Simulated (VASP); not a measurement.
## CO: single point with PBE

Crystal: CO.

```
C O
1.0
     2.66866    0.00000    0.00000
    -1.33433    2.31113    0.00000
     0.00000    0.00000    4.00155
C O
1 1
Direct
  0.66667 0.33333 0.00000
  0.00000 0.00000 0.50000
```

* Program: VASP 6.6.1
* Task: single point
* Functional: PBE
* Potentials or basis: VASP PAW PBE potentials, release 64 (C, O)
* Cutoff: 600 eV
* k mesh: 6 × 6 × 4
* Occupations: gaussian, width 0.1 eV
* Spin: no spin polarisation
* Dipole correction: no
* Further INCAR settings: ALGO = Normal; EDIFF = 1e-06; NBANDS = 12

| Quantity | Value |
| --- | --- |
| Pressure | -25.5 GPa |
| Band gap on the k mesh | zero (bands 5 and 6 overlap by 1.64 eV) |

Stress tensor (GPa, compression positive):
```
-19.88   0.00   0.00
  0.00 -19.88   0.00
  0.00   0.00 -36.74
```

Levels at points of the mesh, in eV from the Fermi level:
```tsv
k point	band 1	band 2	band 3	band 4	band 5	band 6	band 7	band 8	band 9	band 10
(0.00, 0.00, 0.00)	-17.08	-9.77	-3.90	0.57	0.57	3.09	3.78	3.78	13.84	17.42
(0.50, 0.00, 0.00)	-15.75	-7.60	-2.96	-1.46	-1.35	-0.29	1.61	2.79	14.78	15.92
(0.00, 0.00, 0.50)	-16.87	-10.89	-0.51	0.20	0.62	0.62	3.72	3.72	15.56	18.08
(0.50, 0.00, 0.50)	-15.69	-7.40	-3.66	-3.44	-0.04	0.77	2.40	2.45	14.55	15.75
```

It used 8.3 s of CPU time on 1 thread of Intel Xeon 8481C, with other jobs on the host.

Caveat: the k points lie up to 0.45 Å⁻¹ apart, too coarse for converged energies and pressures of a metal.
